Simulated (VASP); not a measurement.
# Si3C4 (P-3m1) in VASP: relaxation of cell and atoms with PBE

Aim: the relaxation of cell and atoms of Si3C4 with PBE.

All numbers are computed with VASP 6.6.1; they aren't measurements. Logs are shortened: lines on timing, memory, paths and dates and some standing lists are left out, and cuts for length are marked.

## 1. The cell of the first run

Symmetry: P-3m1, No. 164, trigonal system. The conventional cell has a = 3.010 Å, b = 3.010 Å, c = 8.870 Å, α = 90.00°, β = 90.00°, γ = 120.00°. Within 2.7 Å of Si (site symmetry -3m) lie 6 C at 2.04 Å. Within 2.4 Å of Si (site symmetry 3m) lie 4 C at 1.84 to 1.89 Å. C (site symmetry 3m) has 1 C at 1.57 Å and 3 Si at 1.89 Å within 2.1 Å. Within 2.4 Å of C (site symmetry 3m) lie 4 Si at 1.84 to 2.04 Å.

The cell was generated, and may not be a known phase.

## 2. Relaxation of cell and atoms, PBE

File INCAR:

```
SYSTEM = Si3C4
ALGO = Normal
EDIFF = 1E-7
EDIFFG = -0.04
ENCUT = 600
GGA = PE
GGA_COMPAT = .False.
IBRION = 2
ISIF = 3
ISMEAR = 0
LASPH = .True.
LCHARG = .False.
LREAL = .False.
LWAVE = .False.
NELM = 120
NELMIN = 4
NSW = 90
PREC = Accurate
SIGMA = 0.1
```

File KPOINTS:

```
k-points
0
Gamma
  6 6 2
  0 0 0
```

File POSCAR:

```
Si3C4
1.0
    3.0101504834      0.0000000000      0.0000000000
   -1.5050752417      2.6068667878      0.0000000000
    0.0000000000      0.0000000000      8.8702249141
Si C
3 4
Direct
    0.0000000000      0.0000000000      0.5000000000
    0.6666666667      0.3333333333      0.1725077827
    0.3333333333      0.6666666667      0.8274922173
    0.0000000000      0.0000000000      0.0883354978
    0.3333333333      0.6666666667      0.6197979881
    0.0000000000      0.0000000000      0.9116645022
    0.6666666667      0.3333333333      0.3802020119
```

Potentials or basis: VASP PAW PBE potentials, release 64 (Si, C).

Command:

```bash
cat potpaw_PBE.64/Si/POTCAR potpaw_PBE.64/C/POTCAR > POTCAR
mpirun -np 1 vasp_std > vasp.out
```

OUTCAR:

```text
SYSTEM = Si3C4
   EDIFF = 1E-7
   EDIFFG = -0.04
   ENCUT = 600
   GGA = PE
   IBRION = 2
   ISIF = 3
   ISMEAR = 0
   LASPH = .True.
   LREAL = .False.
   NELM = 120
   NELMIN = 4
   NSW = 90
   PREC = Accurate

 ion  position               nearest neighbor table
   1  0.000  0.000  0.500-   5 2.04   7 2.04   5 2.04   7 2.04   7 2.04   5 2.04
   2  0.667  0.333  0.173-   7 1.84   4 1.89   4 1.89   4 1.89
   3  0.333  0.667  0.827-   5 1.84   6 1.89   6 1.89   6 1.89
   4  0.000  0.000  0.088-   6 1.57   2 1.89   2 1.89   2 1.89
   5  0.333  0.667  0.620-   3 1.84   1 2.04   1 2.04   1 2.04
   6  0.000  0.000  0.912-   4 1.57   3 1.89   3 1.89   3 1.89
   7  0.667  0.333  0.380-   2 1.84   1 2.04   1 2.04   1 2.04

  LATTYP: Found a hexagonal cell.
 ALAT       =     3.0101504834
 C/A-ratio  =     2.9467712538

  Lattice vectors:

 A1 = (   3.0101504834,   0.0000000000,   0.0000000000)
 A2 = (  -1.5050752417,   2.6068667878,   0.0000000000)
 A3 = (   0.0000000000,   0.0000000000,   8.8702249141)

Analysis of symmetry for initial positions (statically):
=====================================================================
 Subroutine PRICEL returns:
 Original cell was already a primitive cell.

 Routine SETGRP: Setting up the symmetry group for a
 hexagonal supercell.

 Subroutine GETGRP returns: Found 12 space group operations
 (whereof 12 operations were pure point group operations)
 out of a pool of 24 trial point group operations.

The static configuration has the point symmetry D_3d.

Analysis of symmetry for dynamics (positions and initial velocities):
=====================================================================
 Subroutine PRICEL returns:
 Original cell was already a primitive cell.

 Routine SETGRP: Setting up the symmetry group for a
 hexagonal supercell.

 Subroutine GETGRP returns: Found 12 space group operations
 (whereof 12 operations were pure point group operations)
 out of a pool of 24 trial point group operations.

The dynamic configuration has the point symmetry D_3d.

 Subroutine INISYM returns: Found 12 space group operations
 (whereof 12 operations are pure point group operations),
 and found     1 'primitive' translations

----------------------------------------------------------------------------------------

                                     Primitive cell

  volume of cell :      69.6052

  direct lattice vectors                    reciprocal lattice vectors
     3.010150483  0.000000000  0.000000000     0.332209305  0.191801132  0.000000000
    -1.505075242  2.606866788  0.000000000     0.000000000  0.383602263  0.000000000
     0.000000000  0.000000000  8.870224914     0.000000000  0.000000000  0.112736713

  length of vectors
     3.010150483  3.010150483  8.870224914     0.383602263  0.383602263  0.112736713

  position of ions in fractional coordinates (direct lattice)
     0.000000000  0.000000000  0.500000000
     0.666666667  0.333333333  0.172507783
     0.333333333  0.666666667  0.827492217
     0.000000000  0.000000000  0.088335498
     0.333333333  0.666666667  0.619797988
     0.000000000  0.000000000  0.911664502
     0.666666667  0.333333333  0.380202012

  ion indices of the primitive-cell ions
   primitive index   ion index
                 1           1
                 2           2
                 3           3
                 4           4
                 5           5
                 6           6
                 7           7

----------------------------------------------------------------------------------------

 KPOINTS: k-points

Automatic generation of k-mesh.
 Grid dimensions read from file:
 generate k-points for:    6    6    2

 Generating k-lattice:

  Cartesian coordinates                     Fractional coordinates (reciprocal lattice)
     0.055368217  0.031966855  0.000000000     0.166666667 -0.000000000  0.000000000
     0.000000000  0.063933711  0.000000000     0.000000000  0.166666667  0.000000000
     0.000000000  0.000000000  0.056368356     0.000000000  0.000000000  0.500000000

  Length of vectors
     0.063933711  0.063933711  0.056368356

  Shift w.r.t. Gamma in fractional coordinates (k-lattice)
     0.000000000  0.000000000  0.000000000

 Subroutine IBZKPT returns following result:
 ===========================================

 Found     14 irreducible k-points:

 Following reciprocal coordinates:
            Coordinates               Weight
  0.000000  0.000000  0.000000      1.000000
  0.166667 -0.000000  0.000000      6.000000
  0.333333  0.000000  0.000000      6.000000
  0.500000 -0.000000  0.000000      3.000000
  0.166667  0.166667  0.000000      6.000000
  0.333333  0.166667  0.000000     12.000000
  0.333333  0.333333  0.000000      2.000000
  0.000000  0.000000  0.500000      1.000000
  0.166667 -0.000000  0.500000      6.000000
  0.333333  0.000000  0.500000      6.000000
  0.500000 -0.000000  0.500000      3.000000
  0.166667  0.166667  0.500000      6.000000
  0.333333  0.166667  0.500000     12.000000
  0.333333  0.333333  0.500000      2.000000
   k-points           NKPTS =     14   k-points in BZ     NKDIM =     14   number of bands    NBANDS=     18
   number of dos      NEDOS =    301   number of ions     NIONS =      7
   total plane-waves  NPLWV =  41472
   dimension x,y,z NGX =    24 NGY =   24 NGZ =   72
   dimension x,y,z NGXF=    48 NGYF=   48 NGZF=  144
   ions per type =               3   4
   NGX,Y,Z   is equivalent  to a cutoff of  13.25, 13.25, 13.49 a.u.
   NGXF,Y,Z  is equivalent  to a cutoff of  26.51, 26.51, 26.99 a.u.
 SYSTEM =  Si3C4
   PREC   = accura    normal or accurate (medium, high low for compatibility)
   ISTART =      0    job   : 0-new  1-cont  2-samecut
   ICHARG =      2    charge: 1-file 2-atom 10-const
   ISPIN  =      1    spin polarized calculation?
   LNONCOLLINEAR =      F non collinear calculations
   LSORBIT =      F    spin-orbit coupling
   LASPH  =      T    aspherical Exc in radial PAW
   ENCUT  =  600.0 eV  44.10 Ry    6.64 a.u.   6.01  6.01 17.72*2*pi/ulx,y,z
   NELM   =    120;   NELMIN=  4; NELMDL= -5     # of ELM steps
   EDIFF  = 0.1E-06   stopping-criterion for ELM
   LREAL  =      F    real-space projection
   EDIFFG = -.4E-01   stopping-criterion for IOM
   NSW    =     90    number of steps for IOM
   IBRION =      2    ionic relax: 0-MD 1-quasi-New 2-CG
   NFREE  =      1    steps in history (QN), initial steepest desc. (CG)
   ISIF   =      3    stress and relaxation
   ISYM   =      2    0-nonsym 1-usesym 2-fastsym
   POTIM  = 0.5000    time-step for ionic-motion
   TEBEG  =    0.0;   TEEND  =   0.0 temperature during run
   PSTRESS=    0.0 pullay stress
   NELECT =      28.0000    total number of electrons
   NUPDOWN=      -1.0000    fix difference up-down
   EMIN   =  10.00;   EMAX   =-10.00  energy-range for DOS
   EFERMI =   0.00;   METHOD = LEGACY
   ISMEAR =     0;   SIGMA  =   0.10  broadening in eV -4-tet -1-fermi 0-gaus
   EFERMI_NEDOS =   21; number of points for ismear=-14 and -15
   IALGO  =     38    algorithm
   IMIX   =      4    mixing-type and parameters
     AMIX     =   0.40;   BMIX     =  1.00
     AMIX_MAG =   1.60;   BMIX_MAG =  1.00
  volume/ion in A,a.u.               =       9.94        67.10
  Fermi-wavevector in a.u.,A,eV,Ry     =   1.208501  2.283735 19.870958  1.460474
  Thomas-Fermi vector in A             =   2.344107
   LORBIT       =      0    0 simple, 1 ext, 2 COOP (PROOUT), +10 PAW based schemes
   GGA     = PE    functional components
   LHFCALC =     F    Hartree Fock is set to
   AEXX    =    0.0000 exact exchange contribution
   IVDW    =     0    specifies the selected vdW correction
   LEPSILON=     F    determine dielectric tensor
   LRPA    =     F    only Hartree local field effects (RPA)
 conjugate gradient relaxation of ions
 non-spin polarized calculation
 Gauss-broadening in eV      SIGMA  =   0.10
  energy-cutoff  :      600.00
  volume of cell :       69.61
 maximum number of plane-waves:      2358
   NGX = 13   NGY = 13   NGZ = 35

--------------------------------------- Ionic step        1  -------------------------------------------

 number of electron      27.9999997 magnetization

 Free energy of the ion-electron system (eV)
  ---------------------------------------------------
  ext. energy  EPLUGINS =         0.00000000
  ---------------------------------------------------
  free energy    TOTEN  =       -50.03311658 eV

  energy without entropy =      -50.02398341  energy(sigma->0) =      -50.02855000

------------------------ aborting loop because EDIFF is reached ----------------------------------------

  FORCE on cell =-STRESS in cart. coord.  units (eV):
  Direction    XX          YY          ZZ          XY          YZ          ZX
  --------------------------------------------------------------------------------------
  -------------------------------------------------------------------------------------
  Total        0.0284652      0.0284652     -0.5003201      0.0000000     -0.0000000      0.0000000
  in kB        0.6552135      0.6552135    -11.5164029      0.0000000     -0.0000000      0.0000000
  external PRESSURE =      -3.4019920 kB  Pullay stress =       0.0000000 kB

 VOLUME and BASIS-vectors are now :
 -----------------------------------------------------------------------------
  energy-cutoff  :      600.00
  volume of cell :       69.61
      direct lattice vectors                 reciprocal lattice vectors
     3.010150483  0.000000000  0.000000000     0.332209305  0.191801132  0.000000000
    -1.505075242  2.606866788  0.000000000     0.000000000  0.383602263  0.000000000
     0.000000000  0.000000000  8.870224914     0.000000000  0.000000000  0.112736713
[... 165 lines left out ...]
 POSITION                                       TOTAL-FORCE (eV/Angst)
 -----------------------------------------------------------------------------------
     -0.00000     -0.00000      4.44670         0.000000     -0.000000      0.000000
      1.50197      0.86716      1.54175        -0.000000     -0.000000      0.012653
     -0.00000      1.73433      7.35164         0.000000      0.000000     -0.012653
     -0.00000     -0.00000      0.75978        -0.000000     -0.000000      0.050700
     -0.00000      1.73433      5.52666        -0.000000     -0.000000      0.043552
      3.00394     -0.00000      8.13362         0.000000      0.000000     -0.050700
      1.50197      0.86716      3.36673         0.000000      0.000000     -0.043552
 -----------------------------------------------------------------------------------
    total drift:                               -0.000000     -0.000000      0.000000

  FREE ENERGIE OF THE ION-ELECTRON SYSTEM (eV)
  ---------------------------------------------------
  free  energy   TOTEN  =       -50.0643378469 eV

  energy  without entropy=      -50.0510492892  energy(sigma->0) =      -50.05769357

--------------------------------------- Ionic step        6  -------------------------------------------

 number of electron      27.9999996 magnetization

 Free energy of the ion-electron system (eV)
  ---------------------------------------------------
  ext. energy  EPLUGINS =         0.00000000
  ---------------------------------------------------
  free energy    TOTEN  =       -50.06451068 eV

  energy without entropy =      -50.05121308  energy(sigma->0) =      -50.05786188

 E-fermi :   8.1979     XC(G=0): -11.4964

 val. band max:        8.0246003742   @ k =   0.1667  -0.0000   0.5000
 cond. band min:       8.1986871243   @ k =   0.1667  -0.0000   0.0000
 fundamental gap:      0.1740867501
 Fermi energy:         8.1979381574

 k-point     1 :       0.0000    0.0000    0.0000
  band No.  band energies     occupation
      1      -8.4991      2.00000
      2      -6.5320      2.00000
      3      -5.7814      2.00000
      4      -2.2504      2.00000
      5      -0.8050      2.00000
      6       4.0753      2.00000
[... 10 lines left out ...]
     17      13.4274      0.00000
     18      15.4411      0.00000
[... 293 lines left out ...]
 POSITION                                       TOTAL-FORCE (eV/Angst)
 -----------------------------------------------------------------------------------
     -1.50031      2.59861      4.44772         0.000000      0.000000      0.000000
      1.50031      0.86620      1.54253        -0.000000      0.000000     -0.017616
     -0.00000      1.73240      7.35290         0.000000     -0.000000      0.017616
      0.00000     -0.00000      0.76155        -0.000000      0.000000     -0.036292
     -0.00000      1.73240      5.52977        -0.000000      0.000000     -0.014085
      0.00000     -0.00000      8.13389         0.000000     -0.000000      0.036292
      1.50031      0.86620      3.36567         0.000000     -0.000000      0.014085
 -----------------------------------------------------------------------------------
    total drift:                                0.000000     -0.000000      0.000000

  FREE ENERGIE OF THE ION-ELECTRON SYSTEM (eV)
  ---------------------------------------------------
  free  energy   TOTEN  =       -50.0645106780 eV

  energy  without entropy=      -50.0512130770  energy(sigma->0) =      -50.05786188

 reached required accuracy - stopping structural energy minimisation
```

Wall time 48 s (1 thread of Intel Xeon (Emerald Rapids), shared host); peak memory 0.2 GiB.

What came out:

| Quantity | Value |
| --- | --- |
| Free energy | -50.0645 eV |
| Relaxed volume | 9.91 Å³/atom |
| Relaxed cell | a = 3.001 Å, b = 3.001 Å, c = 8.895 Å, α = 90.00°, β = 90.00°, γ = 120.00° |
| Space group after relaxing (to 0.1 Å) | P-3m1 (No. 164) |
| Energy gained by relaxing | 4.5 meV/atom |
| Ionic steps | 6 |
| Pressure after relaxing | 0.1 GPa |
| Largest force after relaxing | 0.036 eV/Å |
| Band gap on the k mesh | zero (bands 14 and 15 overlap by 2.96 eV) |

Forces in eV/Å, atoms in the order of the input:
```
Si   0.000  0.000  0.000
Si   0.000  0.000 -0.018
Si   0.000  0.000  0.018
C    0.000  0.000 -0.036
C    0.000  0.000 -0.014
C    0.000  0.000  0.036
C    0.000  0.000  0.014
```

The path:
| step | energy change (eV) | largest force (eV/Å) | pressure (GPa) | volume (Å³) |
| --- | --- | --- | --- | --- |
| 1 | 0.0000 | 0.7830 | -0.34 | 69.61 |
| 2 | 0.0041 | 0.7304 | 0.79 | 69.39 |
| 3 | -0.0268 | 0.1322 | 0.05 | 69.50 |
| 4 | -0.0304 | 0.1314 | -0.39 | 69.50 |
| 5 | -0.0312 | 0.0507 | -0.26 | 69.50 |
| 6 | -0.0314 | 0.0363 | 0.08 | 69.36 |

Final structure:
```
Si C
1.0
     3.00061    0.00000    0.00000
    -1.50031    2.59861    0.00000
     0.00000    0.00000    8.89543
Si C
3 4
Direct
  0.00000 0.00000 0.50000
  0.66667 0.33333 0.17341
  0.33333 0.66667 0.82659
  0.00000 0.00000 0.08561
  0.33333 0.66667 0.62164
  0.00000 0.00000 0.91439
  0.66667 0.33333 0.37836
```

Levels at points of the mesh, in eV from the Fermi level:
| k point | band 10 | band 11 | band 12 | band 13 | band 14 | band 15 | band 16 | band 17 | band 18 |
| --- | --- | --- | --- | --- | --- | --- | --- | --- | --- |
| (0.00, 0.00, 0.00) | 0.30 | 0.30 | 1.01 | 1.01 | 1.05 | 1.05 | 4.60 | 5.23 | 7.24 |
| (0.50, 0.00, 0.00) | -4.02 | -3.50 | -1.87 | -1.31 | -1.28 | 0.88 | 2.47 | 3.42 | 4.39 |
| (0.00, 0.00, 0.50) | 0.50 | 0.50 | 0.56 | 0.56 | 1.32 | 1.32 | 4.62 | 4.62 | 7.01 |
| (0.50, 0.00, 0.50) | -4.00 | -2.59 | -2.17 | -1.97 | -0.76 | 0.53 | 2.04 | 2.79 | 5.15 |

Caveat: the k points lie up to 0.40 Å⁻¹ apart in the final cell, too coarse for converged energies and pressures of a metal.

The gap in the log of VASP goes by the Fermi energy; the results here count the filled bands.